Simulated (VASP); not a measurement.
# InP (P1) in VASP: a series of runs, part 2 of 2

VASP 6.6.1.

## (4) Single point, PBE

File INCAR:

```
SYSTEM = InP
PREC = Accurate
ENCUT = 500
EDIFF = 1E-6
ISMEAR = 1
SIGMA = 0.1
LREAL = .FALSE.
LASPH = .TRUE.
NELM = 120
ALGO = Normal
ISIF = 2
LWAVE = .FALSE.
LCHARG = .FALSE.
GGA = PE
NBANDS = 16
GGA_COMPAT = .FALSE.
```

File KPOINTS:

```
regular mesh
0
G
  3 3 3
  0 0 0
```

File POSCAR:

```
InP
1.0
    0.0000000000      2.9305000000      2.9305000000
    2.9305000000      0.0000000000      2.9305000000
    2.9305000000      2.9305000000      0.0000000000
In P
1 1
Direct
    0.0014048033      0.0007334700     -0.0026688736
    0.2447924305      0.2472810405      0.2598934183
```

Command:

```bash
cat potpaw_PBE.64/In_d/POTCAR potpaw_PBE.64/P/POTCAR > POTCAR
mpirun -np 1 vasp_std > vasp.out
```

It took 7 s on 1 thread of Intel Xeon 6975P-C (Granite Rapids), shared host; peak memory 0.16 GiB.

The run converged. Its results:

```
Free energy            : -7.9749 eV
Pressure               : 4.2 GPa
Largest force          : 0.390 eV/Å
Band gap on the k mesh : 0.62 eV, direct
```

Forces in eV/Å, atoms in the order of the input:
```
In   0.237  0.172 -0.257
P   -0.237 -0.172  0.257
```

Stress tensor (GPa, compression positive):
```
 4.19  0.83 -0.51
 0.83  4.19 -0.75
-0.51 -0.75  4.20
```

Levels at points of the mesh, in eV from the valence-band top:
| k point | band 6 | band 7 | band 8 | band 9 | band 10 | band 11 | band 12 | band 13 |
| --- | --- | --- | --- | --- | --- | --- | --- | --- |
| (0.00, 0.00, 0.00) | -11.59 | -0.15 | -0.02 | 0.00 | 0.62 | 3.91 | 3.93 | 4.01 |

Caveat: the k points lie up to 0.62 Å⁻¹ apart; spin-orbit coupling is left out, which moves the levels of the heavy elements. As with any semilocal functional, this PBE gap is likely too small.

## (5) Single point, PBE

Edit INCAR of step 4 so:

```diff
@@ -12,4 +12,6 @@
 LWAVE = .FALSE.
-LCHARG = .FALSE.
+LCHARG = .TRUE.
 GGA = PE
+LELF = .TRUE.
+LVHAR = .TRUE.
 NBANDS = 16
```

File KPOINTS:

```
Automatic mesh
0
G
  3 3 3
  0 0 0
```

File POSCAR:

```
InP
1.0
    0.0000000000      2.9305000000      2.9305000000
    2.9305000000      0.0000000000      2.9305000000
    2.9305000000      2.9305000000      0.0000000000
In P
1 1
Direct
    0.0018432577      0.0009610277     -0.0034988550
    0.2431670529      0.2464374681      0.2629701830
```

Potentials or basis: VASP PAW PBE potentials, release 64 (In_d, P).

Command:

```bash
cat potpaw_PBE.64/In_d/POTCAR potpaw_PBE.64/P/POTCAR > POTCAR
mpirun -np 1 vasp_std > vasp.out
```

OUTCAR:

```text
SYSTEM = InP
   PREC = Accurate
   ENCUT = 500
   EDIFF = 1E-6
   ISMEAR = 1
   LREAL = .FALSE.
   LASPH = .TRUE.
   NELM = 120
   ISIF = 2
   GGA = PE

 ion  position               nearest neighbor table
   1  0.002  0.001  0.997-   2 2.48   2 2.55   2 2.55   2 2.57
   2  0.243  0.246  0.263-   1 2.48   1 2.55   1 2.55   1 2.57

  LATTYP: Found a face centered cubic cell.
 ALAT       =     5.8610000000

  Lattice vectors:

 A1 = (   0.0000000000,   2.9305000000,   2.9305000000)
[... 439 lines left out ...]

------------------------ aborting loop because EDIFF is reached ----------------------------------------

  FORCE on cell =-STRESS in cart. coord.  units (eV):
  Direction    XX          YY          ZZ          XY          YZ          ZX
  --------------------------------------------------------------------------------------
  -------------------------------------------------------------------------------------
  Total        1.3289746      1.3296420      1.3286927      0.3448362     -0.3149536     -0.2192590
  in kB       42.3030891     42.3243357     42.2941157     10.9766095    -10.0254055     -6.9793149
  external PRESSURE =      42.3071802 kB  Pullay stress =       0.0000000 kB

 VOLUME and BASIS-vectors are now :
 -----------------------------------------------------------------------------
  energy-cutoff  :      500.00
  volume of cell :       50.33
      direct lattice vectors                 reciprocal lattice vectors
     0.000000000  2.930500000  2.930500000    -0.170619348  0.170619348  0.170619348
     2.930500000  0.000000000  2.930500000     0.170619348 -0.170619348  0.170619348
     2.930500000  2.930500000  0.000000000     0.170619348  0.170619348 -0.170619348

 POSITION                                       TOTAL-FORCE (eV/Angst)
 -----------------------------------------------------------------------------------
      2.92306      2.92565      0.00822         0.316937      0.234086     -0.343910
      1.49282      1.48324      1.43479        -0.316937     -0.234086      0.343910
 -----------------------------------------------------------------------------------
    total drift:                                0.000244      0.000152     -0.000273

  FREE ENERGIE OF THE ION-ELECTRON SYSTEM (eV)
  ---------------------------------------------------
  free  energy   TOTEN  =        -7.9687377810 eV

  energy  without entropy=       -7.9692021308  energy(sigma->0) =       -7.96889256
```

It took 9 s on 1 thread of Intel Xeon 6975P-C (Granite Rapids), shared host; peak memory 0.16 GiB.

What came out:

```
Free energy            : -7.9687 eV
Pressure               : 4.2 GPa
Largest force          : 0.523 eV/Å
Band gap on the k mesh : 0.60 eV, direct
```

Forces in eV/Å, atoms in the order of the input:
```
In   0.317  0.234 -0.344
P   -0.317 -0.234  0.344
```

Levels at points of the mesh, in eV from the valence-band top:
```tsv
k point	band 5	band 6	band 7	band 8	band 9	band 10	band 11	band 12	band 13	band 14
(0.00, 0.00, 0.00)	-14.25	-11.61	-0.20	-0.03	0.00	0.60	3.88	3.90	4.02	8.46
```

Caveat: the k points lie up to 0.62 Å⁻¹ apart; spin-orbit coupling is left out, which moves the levels of the heavy elements.

## (6) Single point, PBE

File INCAR:

```
PREC = Accurate
ENCUT = 500
EDIFF = 1E-6
ISMEAR = 1
SIGMA = 0.1
LREAL = F
LASPH = T
NELM = 120
ALGO = Normal
ISIF = 2
LWAVE = F
LCHARG = F
GGA = PE
NBANDS = 16
GGA_COMPAT = F
```

File KPOINTS:

```
regular mesh
0
Gamma
  3 3 3
```

File POSCAR:

```
InP
1.0
    0.0000000000      2.9305000000      2.9305000000
    2.9305000000      0.0000000000      2.9305000000
    2.9305000000      2.9305000000      0.0000000000
In P
1 1
Direct
    0.0022564825      0.0011736777     -0.0042770785
    0.2416351780      0.2456491477      0.2658551163
```

Potentials or basis: VASP PAW PBE potentials, release 64 (In_d, P).

Command:

```bash
cat potpaw_PBE.64/In_d/POTCAR potpaw_PBE.64/P/POTCAR > POTCAR
mpirun -np 1 vasp_std > vasp.out
```

Run time: 8.6 s. Hardware: 1 thread of Intel Xeon 6975P-C (Granite Rapids), shared host; peak memory 0.16 GiB.

It converged, with:

```yaml
Free_energy: -7.9613 eV
Pressure: 4.3 GPa
Largest_force: 0.653 eV/Å
Band_gap_on_the_k_mesh: 0.59 eV, direct
```

Forces on the atoms (eV/Å):
```
In   0.395  0.296 -0.427
P   -0.395 -0.296  0.427
```

Stress tensor (GPa, compression positive):
```
 4.27  1.36 -0.88
 1.36  4.29 -1.25
-0.88 -1.25  4.27
```

Levels at points of the mesh, in eV from the valence-band top:
```csv
k point,band 7,band 8,band 9,band 10,band 11,band 12
"(0.00, 0.00, 0.00)",-0.25,-0.04,0.00,0.59,3.86,3.88
```

Caveat: the k points lie up to 0.62 Å⁻¹ apart; spin-orbit coupling is left out, which moves the levels of the heavy elements. PBE gaps usually lie below the measured ones, often by a third to a half.
